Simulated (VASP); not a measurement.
# AlN (P2_1) in VASP: a series of runs, part 2 of 2

VASP 6.6.1.

## (3) Single point, PBEsol (atoms displaced along several vibrational modes)

The input, INCAR:

```
SYSTEM = AlN
  ALGO = Normal
  EDIFF = 1E-6
  ENCUT = 520
  GGA = PS
  ISIF = 2
  ISMEAR = 0
  LASPH = .TRUE.
  LCHARG = .FALSE.
  LREAL = .FALSE.
  LWAVE = .FALSE.
  NBANDS = 26
  NELM = 80
  PREC = Accurate
  SIGMA = 0.05
```

The input, KPOINTS:

```
k-points
0
G
  8 8 8
  0 0 0
```

The input, POSCAR:

```
AlN
1.0
   -3.1135599857      0.0000000000      0.0000000000
    0.0000000000      5.3928440876      0.0000000000
    1.5567799928     -2.6964220438     -4.9833504711
Al N
4 4
Direct
    1.0218533127      0.3373909551      0.9984850782
    0.5218533127      0.8373909551      0.9984850782
    0.2266317655      0.9110941231      0.4984850782
    0.7266317655      0.4110941231      0.4984850782
    0.7880596531      0.1519771472      0.6165193726
    0.2880596531      0.6519771472      0.6165193726
    0.0784597195      0.7145422254      0.1165193726
    0.5784597195      0.2145422254      0.1165193726
```

Potentials or basis: VASP PAW PBE potentials, release 64 (Al, N).

On the command line:

```console
$ cat potpaw_PBE.64/Al/POTCAR potpaw_PBE.64/N/POTCAR > POTCAR
$ mpirun -np 1 vasp_std > vasp.out
```

OUTCAR:

```text
SYSTEM = AlN
   EDIFF = 1E-6
   ENCUT = 520
   GGA = PS
   ISIF = 2
   ISMEAR = 0
   LASPH = .TRUE.
   LREAL = .FALSE.
   NELM = 80
   PREC = Accurate

 ion  position               nearest neighbor table
   1  0.022  0.337  0.998-   7 1.81   5 1.91   8 1.93   8 1.94   3 3.02   4 3.02   3 3.05   4 3.05
                             2 3.11   2 3.11   2 3.11   2 3.11   4 3.16   3 3.16
   2  0.522  0.837  0.998-   8 1.81   6 1.91   7 1.93   7 1.94   4 3.02   3 3.02   4 3.05   3 3.05
                             1 3.11   1 3.11   1 3.11   1 3.11   3 3.16   4 3.16
   3  0.227  0.911  0.498-   6 1.81   7 1.91   5 1.93   5 1.94   1 3.02   2 3.02   1 3.05   2 3.05
                             4 3.11   4 3.11   4 3.11   4 3.11   2 3.16   1 3.16
   4  0.727  0.411  0.498-   5 1.81   8 1.91   6 1.93   6 1.94   2 3.02   1 3.02   2 3.05   1 3.05
                             3 3.11   3 3.11   3 3.11   3 3.11   1 3.16   2 3.16
   5  0.788  0.152  0.617-   4 1.81   1 1.91   3 1.93   3 1.94
   6  0.288  0.652  0.617-   3 1.81   2 1.91   4 1.93   4 1.94
   7  0.078  0.715  0.117-   1 1.81   3 1.91   2 1.93   2 1.94
   8  0.578  0.215  0.117-   2 1.81   4 1.91   1 1.93   1 1.94

  LATTYP: Found a body centered orthorhombic cell.
 ALAT       =     3.1135599857
 B/A-ratio  =     1.7320508076
 C/A-ratio  =     3.2010627667

  Lattice vectors:

 A1 = (  -1.5567799928,   2.6964220438,   4.9833504711)
 A2 = (   1.5567799929,  -2.6964220438,   4.9833504711)
 A3 = (   1.5567799928,   2.6964220438,  -4.9833504711)

Analysis of symmetry for initial positions (statically):
=====================================================================
 Subroutine PRICEL returns following result:

  LATTYP: Found a hexagonal cell.
 ALAT       =     3.1135599857
 C/A-ratio  =     1.6005313834

  Lattice vectors:

 A1 = (   3.1135599857,  -0.0000000000,   0.0000000000)
 A2 = (  -1.5567799929,  -2.6964220438,   0.0000000000)
 A3 = (  -0.0000000000,   0.0000000000,  -4.9833504711)

[... 164 lines left out ...]
   LORBIT       =      0    0 simple, 1 ext, 2 COOP (PROOUT), +10 PAW based schemes
   GGA     = PS    functional components
   LHFCALC =     F    Hartree Fock is set to
   AEXX    =    0.0000 exact exchange contribution
   IVDW    =     0    specifies the selected vdW correction
   LEPSILON=     F    determine dielectric tensor
   LRPA    =     F    only Hartree local field effects (RPA)
 non-spin polarized calculation
 Gauss-broadening in eV      SIGMA  =   0.05
  energy-cutoff  :      520.00
  volume of cell :       83.68
 maximum number of plane-waves:      2272
   NGX = 11   NGY = 21   NGZ = 21

 number of electron      32.0000001 magnetization

 Free energy of the ion-electron system (eV)
  ---------------------------------------------------
  ext. energy  EPLUGINS =         0.00000000
  ---------------------------------------------------
  free energy    TOTEN  =       -62.33509941 eV

  energy without entropy =      -62.33509941  energy(sigma->0) =      -62.33509941

 E-fermi :   6.3011     XC(G=0): -11.1008

 val. band max:        6.0912004553   @ k =   0.0000   0.0000   0.0000
 cond. band min:      10.1249512640   @ k =   0.0000   0.0000   0.0000
 fundamental gap:      4.0337508088
 Fermi energy:         6.3011010616

 k-point     1 :       0.0000    0.0000    0.0000
  band No.  band energies     occupation
      1      -9.1109      2.00000
      2      -6.9290      2.00000
      3      -6.7261      2.00000
      4      -6.7261      2.00000
      5       0.0038      2.00000
      6       0.2917      2.00000
[... 685 lines left out ...]
     25      16.9392      0.00000
     26      17.0158      0.00000

 [... further k-points ...]

------------------------ aborting loop because EDIFF is reached ----------------------------------------

  FORCE on cell =-STRESS in cart. coord.  units (eV):
  Direction    XX          YY          ZZ          XY          YZ          ZX
  --------------------------------------------------------------------------------------
  -------------------------------------------------------------------------------------
  Total       -3.1593766      4.3843793      0.2268023     -0.2465221      0.0000000      0.0000000
  in kB      -60.4944387     83.9502840      4.3427167     -4.7203035      0.0000000      0.0000000
  external PRESSURE =       9.2661874 kB  Pullay stress =       0.0000000 kB

 VOLUME and BASIS-vectors are now :
 -----------------------------------------------------------------------------
  energy-cutoff  :      520.00
  volume of cell :       83.68
      direct lattice vectors                 reciprocal lattice vectors
    -3.113559986  0.000000000  0.000000000    -0.321175762  0.000000000 -0.100334103
     0.000000000  5.392844088  0.000000000     0.000000000  0.185430912 -0.100334103
     1.556779993 -2.696422044 -4.983350471     0.000000000  0.000000000 -0.200668206

 POSITION                                       TOTAL-FORCE (eV/Angst)
 -----------------------------------------------------------------------------------
      1.48638     -0.87284     -4.97580         0.351317     -1.272599      0.148713
     -0.07040      1.82358     -4.97580         0.351317     -1.272599      0.148713
      0.07040      3.56926     -2.48413        -0.351317      1.272599      0.148713
     -1.48638      0.87284     -2.48413        -0.351317      1.272599      0.148713
     -1.49389     -0.84281     -3.07233        -0.185347     -1.429310     -0.148713
      0.06289      1.85361     -3.07233        -0.185347     -1.429310     -0.148713
     -0.06289      3.53923     -0.58066         0.185347      1.429310     -0.148713
     -1.61967      0.84281     -0.58066         0.185347      1.429310     -0.148713
 -----------------------------------------------------------------------------------
    total drift:                               -0.000036      0.000025      0.000581

  FREE ENERGIE OF THE ION-ELECTRON SYSTEM (eV)
  ---------------------------------------------------
  free  energy   TOTEN  =       -62.3350994082 eV

  energy  without entropy=      -62.3350994082  energy(sigma->0) =      -62.33509941
```

OSZICAR:

```text
N       E                     dE             d eps       ncg     rms          rms(c)
DAV:   1     0.106683759084E+03    0.10668E+03   -0.14759E+04  7800   0.111E+03
DAV:   2    -0.618410768700E+02   -0.16852E+03   -0.15783E+03 10630   0.227E+02
DAV:   3    -0.712373135863E+02   -0.93962E+01   -0.93438E+01 10596   0.544E+01
DAV:   4    -0.713200721503E+02   -0.82759E-01   -0.82708E-01  9104   0.590E+00
DAV:   5    -0.713212050170E+02   -0.11329E-02   -0.11326E-02 10430   0.691E-01    0.166E+01
DAV:   6    -0.624410313242E+02    0.88802E+01   -0.27062E+01  9770   0.276E+01    0.605E+00
DAV:   7    -0.624094325998E+02    0.31599E-01   -0.13942E+00  9388   0.610E+00    0.406E+00
DAV:   8    -0.623448740836E+02    0.64559E-01   -0.16878E-01  9316   0.278E+00    0.679E-01
DAV:   9    -0.623345831873E+02    0.10291E-01   -0.38013E-02 10386   0.102E+00    0.353E-01
DAV:  10    -0.623352546638E+02   -0.67148E-03   -0.30283E-03  9046   0.294E-01    0.204E-01
DAV:  11    -0.623350993374E+02    0.15533E-03   -0.39501E-04  9324   0.117E-01    0.382E-02
DAV:  12    -0.623351006475E+02   -0.13102E-05   -0.13028E-05  9822   0.227E-02    0.162E-02
DAV:  13    -0.623350993925E+02    0.12550E-05   -0.45478E-06  9128   0.124E-02    0.216E-03
DAV:  14    -0.623350994082E+02   -0.15771E-07   -0.30182E-07  4824   0.357E-03
   1 F= -.62335099E+02 E0= -.62335099E+02  d E =-.122299E-11
```

stdout:

```text
POSCAR found type information on POSCAR AlN
 POSCAR found :  2 types and       8 ions
 scaLAPACK will be used
 -----------------------------------------------------------------------------
|                                                                             |
|                                                                             |
|     You enforced a specific xc type in the INCAR file but a different       |
|     I HOPE YOU KNOW WHAT YOU ARE DOING!                                     |
|                                                                             |
 -----------------------------------------------------------------------------

 LDA part: xc-table for (Slater+PW92), standard interpolation
 POSCAR, INCAR and KPOINTS ok, starting setup
 FFT: planning ... GRIDC
 FFT: planning ... GRID_SOFT
 FFT: planning ... GRID
 WAVECAR not read
 entering main loop
```

Wall time 2.8 min (1 thread of Intel Xeon Platinum 8488C (Sapphire Rapids), shared host); peak memory 0.36 GiB.

What came out:

- Free energy: -62.3351 eV
- Pressure: 0.9 GPa
- Largest force: 1.449 eV/Å
- Band gap on the k mesh: 4.03 eV

Forces in eV/Å, atoms in the order of the input:
```
Al   0.351 -1.273  0.149
Al   0.351 -1.273  0.149
Al  -0.351  1.273  0.149
Al  -0.351  1.273  0.149
N   -0.185 -1.429 -0.149
N   -0.185 -1.429 -0.149
N    0.185  1.429 -0.149
N    0.185  1.429 -0.149
```

Levels at points of the mesh, in eV from the valence-band top:
```tsv
k point	band 14	band 15	band 16	band 17	band 18	band 19
(0.00, 0.00, 0.00)	-0.42	-0.13	0.00	4.03	4.93	4.93
(0.50, 0.00, 0.00)	-2.24	-0.83	-0.83	5.84	5.84	7.18
(0.00, 0.50, 0.00)	-0.70	-0.50	-0.50	5.75	5.75	7.18
(0.50, 0.50, 0.00)	-1.32	-1.32	-0.77	5.02	5.10	5.10
(0.50, 0.50, 0.50)	-1.53	-1.53	-0.88	5.33	5.33	5.64
(0.00, 0.00, 0.50)	-0.62	-0.44	-0.44	5.51	6.06	6.27
```

Caveat: the cell differs from its parent crystal (atoms displaced along several vibrational modes); the stress differs along the axes, from -6 to 8 GPa; the PAW data sets were made with another functional, which shifts forces and pressure a little. A k mesh can miss the band edges.

## (4) Single point, PBEsol (atoms displaced along several vibrational modes)

The input, INCAR:

```
  PREC = Accurate
  ENCUT = 520
  EDIFF = 1E-6
  ISMEAR = 0
  SIGMA = 0.05
  LREAL = F
  LASPH = T
  NELM = 80
  ALGO = Normal
  ISIF = 2
  LWAVE = F
  LCHARG = T
  GGA = PS
  LELF = T
  LVHAR = T
  NBANDS = 26
```

The input, KPOINTS:

```
Automatic mesh
0
Gamma
  8 8 8
```

The input, POSCAR:

```
AlN
1.0
   -3.1135599857      0.0000000000      0.0000000000
    0.0000000000      5.3928440876      0.0000000000
    1.5567799928     -2.6964220438     -4.9833504711
Al N
4 4
Direct
    1.0218581176      0.3277655947      0.9984946880
    0.5218581176      0.8277655947      0.9984946880
    0.2266365704      0.9207290933      0.4984946880
    0.7266365704      0.4207290933      0.4984946880
    0.7880503974      0.1311996364      0.6165008612
    0.2880503974      0.6311996364      0.6165008612
    0.0784504638      0.7353012248      0.1165008612
    0.5784504638      0.2353012248      0.1165008612
```

On the command line:

```console
$ cat potpaw_PBE.64/Al/POTCAR potpaw_PBE.64/N/POTCAR > POTCAR
$ mpirun -np 1 vasp_std > vasp.out
```

Wall time 2 min (1 thread of Intel Xeon 6975P-C (Granite Rapids), shared host); peak memory 0.36 GiB.

Results (log left out):

- Free energy: -62.3657 eV
- Pressure: 0.8 GPa
- Largest force: 1.100 eV/Å
- Band gap on the k mesh: 4.03 eV

Forces on the atoms (eV/Å):
```
Al   0.426  0.969  0.129
Al   0.426  0.969  0.129
Al  -0.426 -0.969  0.129
Al  -0.426 -0.969  0.129
N   -0.173  1.078 -0.129
N   -0.173  1.078 -0.129
N    0.173 -1.078 -0.129
N    0.173 -1.078 -0.129
```

Stress tensor (GPa, compression positive):
```
 6.71  0.01  0.00
 0.01 -4.77  0.00
 0.00  0.00  0.43
```

Levels at points of the mesh, in eV from the valence-band top:
```tsv
k point	band 14	band 15	band 16	band 17	band 18	band 19
(0.00, 0.00, 0.00)	-0.42	-0.13	0.00	4.03	5.31	5.31
(0.50, 0.00, 0.00)	-1.97	-0.98	-0.98	6.09	6.09	7.07
(0.00, 0.50, 0.00)	-0.84	-0.64	-0.64	5.94	5.94	7.22
(0.50, 0.50, 0.00)	-1.26	-1.26	-0.67	4.94	4.94	5.47
(0.50, 0.50, 0.50)	-1.33	-1.33	-0.69	5.10	5.10	5.44
(0.00, 0.00, 0.50)	-0.77	-0.43	-0.43	5.20	5.77	6.27
```

Caveat: the cell differs from its parent crystal (atoms displaced along several vibrational modes); the stress differs along the axes, from -5 to 7 GPa; the PAW data sets were made with another functional, which shifts forces and pressure a little. A k mesh can miss the band edges.

## (5) Single point, PBEsol (atoms displaced along several vibrational modes)

The input, INCAR:

```
SYSTEM = AlN
PREC = Accurate
ENCUT = 520
EDIFF = 1E-7
ISMEAR = 0
SIGMA = 0.05
LREAL = .FALSE.
LASPH = .TRUE.
NELM = 80
ALGO = Normal
ISIF = 2
LWAVE = .FALSE.
LCHARG = .FALSE.
GGA = PS
NBANDS = 26
```

The input, KPOINTS:

```
regular mesh
0
G
  8 8 8
  0 0 0
```

The input, POSCAR:

```
AlN
1.0
   -3.1135599857      0.0000000000      0.0000000000
    0.0000000000      5.3928440876      0.0000000000
    1.5567799928     -2.6964220438     -4.9833504711
Al N
4 4
Direct
    1.0218569164      0.3301719348      0.9984922856
    0.5218569164      0.8301719348      0.9984922856
    0.2266353692      0.9183203507      0.4984922856
    0.7266353692      0.4183203507      0.4984922856
    0.7880527114      0.1363940141      0.6165054891
    0.2880527114      0.6363940141      0.6165054891
    0.0784527777      0.7301114750      0.1165054891
    0.5784527777      0.2301114750      0.1165054891
```

Potentials or basis: VASP PAW PBE potentials, release 64 (Al, N).

On the command line:

```console
$ cat potpaw_PBE.64/Al/POTCAR potpaw_PBE.64/N/POTCAR > POTCAR
$ mpirun -np 1 vasp_std > vasp.out
```

OUTCAR:

```text
SYSTEM = AlN
   PREC = Accurate
   ENCUT = 520
   EDIFF = 1E-7
   ISMEAR = 0
   LREAL = .FALSE.
   LASPH = .TRUE.
   NELM = 80
   ISIF = 2
   GGA = PS

 ion  position               nearest neighbor table
   1  0.022  0.330  0.998-   8 1.87   8 1.88   5 1.91   7 1.93   3 3.00   4 3.00   3 3.09   4 3.09
                             2 3.11   2 3.11   2 3.11   2 3.11   4 3.14   3 3.14
   2  0.522  0.830  0.998-   7 1.87   7 1.88   6 1.91   8 1.93   4 3.00   3 3.00   4 3.09   3 3.09
                             1 3.11   1 3.11   1 3.11   1 3.11   3 3.14   4 3.14
   3  0.227  0.918  0.498-   5 1.87   5 1.88   7 1.91   6 1.93   1 3.00   2 3.00   1 3.09   2 3.09
                             4 3.11   4 3.11   4 3.11   4 3.11   2 3.14   1 3.14
   4  0.727  0.418  0.498-   6 1.87   6 1.88   8 1.91   5 1.93   2 3.00   1 3.00   2 3.09   1 3.09
                             3 3.11   3 3.11   3 3.11   3 3.11   1 3.14   2 3.14
   5  0.788  0.136  0.617-   3 1.87   3 1.88   1 1.91   4 1.93
   6  0.288  0.636  0.617-   4 1.87   4 1.88   2 1.91   3 1.93
   7  0.078  0.730  0.117-   2 1.87   2 1.88   3 1.91   1 1.93
   8  0.578  0.230  0.117-   1 1.87   1 1.88   4 1.91   2 1.93

  LATTYP: Found a body centered orthorhombic cell.
[... 221 lines left out ...]
      1      -9.1071      2.00000
      2      -6.9243      2.00000
      3      -6.7394      2.00000
      4      -6.7394      2.00000
      5       0.0072      2.00000
      6       0.4656      2.00000
[... 685 lines left out ...]
     25      16.8845      0.00000
     26      17.1782      0.00000

 [... further k-points ...]

------------------------ aborting loop because EDIFF is reached ----------------------------------------

  FORCE on cell =-STRESS in cart. coord.  units (eV):
  Direction    XX          YY          ZZ          XY          YZ          ZX
  --------------------------------------------------------------------------------------
  -------------------------------------------------------------------------------------
  Total        1.5427268     -1.4224667      0.0744173     -0.0643543      0.0000000      0.0000000
  in kB       29.5394951    -27.2368054      1.4249126     -1.2322287      0.0000000      0.0000000
  external PRESSURE =       1.2425341 kB  Pullay stress =       0.0000000 kB

 VOLUME and BASIS-vectors are now :
 -----------------------------------------------------------------------------
  energy-cutoff  :      520.00
  volume of cell :       83.68
      direct lattice vectors                 reciprocal lattice vectors
    -3.113559986  0.000000000  0.000000000    -0.321175762  0.000000000 -0.100334103
     0.000000000  5.392844088  0.000000000     0.000000000  0.185430912 -0.100334103
     1.556779993 -2.696422044 -4.983350471     0.000000000  0.000000000 -0.200668206

 POSITION                                       TOTAL-FORCE (eV/Angst)
 -----------------------------------------------------------------------------------
      1.48638     -0.91179     -4.97584         0.405925      0.534196      0.058920
     -0.07040      1.78463     -4.97584         0.405925      0.534196      0.058920
      0.07040      3.60821     -2.48416        -0.405925     -0.534196      0.058920
     -1.48638      0.91179     -2.48416        -0.405925     -0.534196      0.058920
     -1.49389     -0.92681     -3.07226        -0.176914      0.584243     -0.058920
      0.06289      1.76961     -3.07226        -0.176914      0.584243     -0.058920
     -0.06289      3.62323     -0.58059         0.176914     -0.584243     -0.058920
     -1.61967      0.92681     -0.58059         0.176914     -0.584243     -0.058920
 -----------------------------------------------------------------------------------
    total drift:                               -0.000028     -0.000010      0.000706

  FREE ENERGIE OF THE ION-ELECTRON SYSTEM (eV)
  ---------------------------------------------------
  free  energy   TOTEN  =       -62.4988313246 eV

  energy  without entropy=      -62.4988313246  energy(sigma->0) =      -62.49883132
```

OSZICAR:

```text
N       E                     dE             d eps       ncg     rms          rms(c)
DAV:   1     0.106296187678E+03    0.10630E+03   -0.14759E+04  7800   0.111E+03
DAV:   2    -0.618840684599E+02   -0.16818E+03   -0.15773E+03 10510   0.227E+02
DAV:   3    -0.713148456054E+02   -0.94308E+01   -0.93784E+01 10562   0.546E+01
DAV:   4    -0.713984315839E+02   -0.83586E-01   -0.83537E-01  9096   0.592E+00
DAV:   5    -0.713995801918E+02   -0.11486E-02   -0.11484E-02 10442   0.694E-01    0.166E+01
DAV:   6    -0.625980878914E+02    0.88015E+01   -0.27020E+01  9782   0.275E+01    0.601E+00
DAV:   7    -0.625722180630E+02    0.25870E-01   -0.14270E+00  9390   0.608E+00    0.405E+00
DAV:   8    -0.625096252062E+02    0.62593E-01   -0.17738E-01  9196   0.282E+00    0.707E-01
DAV:   9    -0.624982994487E+02    0.11326E-01   -0.41458E-02 10382   0.106E+00    0.352E-01
DAV:  10    -0.624989873784E+02   -0.68793E-03   -0.31064E-03  8996   0.294E-01    0.223E-01
DAV:  11    -0.624988331467E+02    0.15423E-03   -0.33911E-04  9306   0.106E-01    0.454E-02
DAV:  12    -0.624988328073E+02    0.33943E-06   -0.98348E-06  9842   0.200E-02    0.170E-02
DAV:  13    -0.624988312858E+02    0.15214E-05   -0.58839E-06  9596   0.135E-02    0.168E-03
DAV:  14    -0.624988313246E+02   -0.38787E-07   -0.29750E-07  8298   0.342E-03
   1 F= -.62498831E+02 E0= -.62498831E+02  d E =-.151114E-13
```

Run time: 1.8 min. Hardware: 1 thread of Intel Xeon 6975P-C (Granite Rapids), shared host; peak memory 0.37 GiB.

What came out:

| Property | Result |
| --- | --- |
| Free energy | -62.4988 eV |
| Pressure | 0.1 GPa |
| Largest force | 0.674 eV/Å |
| Band gap on the k mesh | 4.05 eV |

Forces on the atoms (eV/Å):
```
Al   0.406  0.534  0.059
Al   0.406  0.534  0.059
Al  -0.406 -0.534  0.059
Al  -0.406 -0.534  0.059
N   -0.177  0.584 -0.059
N   -0.177  0.584 -0.059
N    0.177 -0.584 -0.059
N    0.177 -0.584 -0.059
```

Stress tensor (GPa, compression positive):
```
 2.95 -0.12  0.00
-0.12 -2.72  0.00
 0.00  0.00  0.14
```

Caveat: the cell differs from its parent crystal (atoms displaced along several vibrational modes); the stress differs along the axes, from -3 to 3 GPa; the PAW data sets were made with another functional, which shifts forces and pressure a little.

## (6) The runs side by side

```csv
cell,gap on the mesh (eV),pressure (GPa),largest force (eV/Å)
"as given, atomic positions A",4.05,0.1,0.69
"as given, atomic positions B",4.03,0.9,1.45
"as given, atomic positions C",4.03,0.8,1.10
"as given, atomic positions D",4.05,0.1,0.67
```

Alike in all rows: task single point; level PBEsol; potentials or basis VASP PAW PBE potentials, release 64 (Al, N); no spin polarisation; k mesh 8 × 8 × 8; cutoff (eV) 520; smearing gaussian 0.05 eV.

Caveats: the PAW data sets were made with another functional, which shifts forces and pressure a little; the stress differs along the axes, from -3 to 4 GPa (at least some runs); the stress differs along the axes, from -6 to 8 GPa (at least some runs); the stress differs along the axes, from -5 to 7 GPa (at least some runs); the stress differs along the axes, from -3 to 3 GPa (at least some runs).

Total energies depend on the potentials used, so only differences within one code and one set of settings carry meaning.
